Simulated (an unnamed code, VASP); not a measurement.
AlInAsP3: VASP beside the unnamed code

```
CELL_PARAMETERS angstrom
4.75058 0.00000 0.00000
-2.37529 4.11412 0.00000
0.00000 0.00000 7.34206
ATOMIC_POSITIONS crystal
Al 0.00000 0.00000 0.00000
In 0.33333 0.66667 0.00000
P 0.66667 0.33333 0.65266
P 0.66667 0.33333 0.34734
P 0.33333 0.66667 0.50000
As 0.66667 0.33333 0.00000
```

Alike in both runs: task relaxation of cell and atoms; functional PBE; k mesh 6 × 6 × 4; occupations gaussian, width 0.1 eV; no spin polarisation.

|  | VASP | unnamed code |
| --- | --- | --- |
| version | VASP 6.6.1 | unnamed code |
| potentials or method | VASP PAW PBE potentials, release 64 (Al, In_d, P, As) | scalar-relativistic, plane waves, PAW |
| plane-wave cutoff (eV) | 500 | 420 |
| valence electrons in the cell | 36 | 46 |

```tsv
	VASP	unnamed code	unnamed code less VASP
gap on the k mesh at the Fermi level, each at its own relaxed structure (eV)	none	none	-
relaxed volume (Å³/atom)	23.94	23.93	-0.011
relaxed length of the cell vector where the two differ most in proportion (Å)	7.021	7.018	-0.0029
```

A gap of «none» marks a metal or a gap that the smearing closes. VASP's potentials hold 36 valence electrons a cell and the unnamed code's 46, so a difference there can come from the potentials and not from the codes.

Run times:

- unnamed code: 153 s of wall time on 1 thread of an Intel Xeon at 2.5 GHz (Skylake/Cascade Lake), started by `dft run input.yaml --threads 1 --pin off --max-ram 2560MiB --backend cpu --events-out ev --progress --plain --runs-dir out`.

Each time is that of a single run on a host shared with other jobs, which can slow it. The unnamed code's time covers its whole relaxation, of 8 steps. The unnamed code was a development build. These times show the scale of the cost.
